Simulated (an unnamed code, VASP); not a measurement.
## One calculation of Au, two programs

```
Au
1.0
     0.00000    1.92489    2.30987
     1.92489    0.00000    2.30987
     1.92489    1.92489    0.00000
Au
1
Cartesian
  0.0000 0.0000 0.0000
```

Alike in both runs: task single point; functional PBE; k mesh 22 × 22 × 22; occupations gaussian, width 0.15 eV; no spin polarisation.

```csv
,VASP,unnamed code
version,VASP 6.6.1,unnamed code
potentials or method,"VASP PAW PBE potentials, release 64 (Au)","scalar-relativistic, plane waves, PAW"
plane-wave cutoff (eV),520,420
valence electrons in the cell,11,19
```

```tsv
	VASP	unnamed code	unnamed code less VASP
gap on the k mesh at the Fermi level (eV)	none	none	-
pressure (GPa)	10.3	10.6	+0.25
traceless stress, the component that is largest in VASP (GPa)	-8.46	-8.51	-0.055
```

A gap of «none» marks a metal or a gap that the smearing closes. VASP's potentials hold 11 valence electrons a cell and the unnamed code's 19, so a difference there can come from the potentials and not from the codes.

Spin-orbit coupling is off throughout.

Time and hardware:

|  | VASP | unnamed code |
| --- | --- | --- |
| wall time | not given | 10 s |
| run on | 1 core | 1 thread |
| processor | Intel Xeon 6975P-C (Granite Rapids) | Arm Neoverse V1 |
| launch command | `mpirun -np 1 vasp_std > vasp.out` | `dft run input.yaml --threads 1 --pin off --max-ram 2560MiB --backend cpu --events-out ev --progress --plain --runs-dir out` |

Each time is that of a single run on a host shared with other jobs, which can slow it. A run may also have computed things that aren't shown. The unnamed code was a development build.
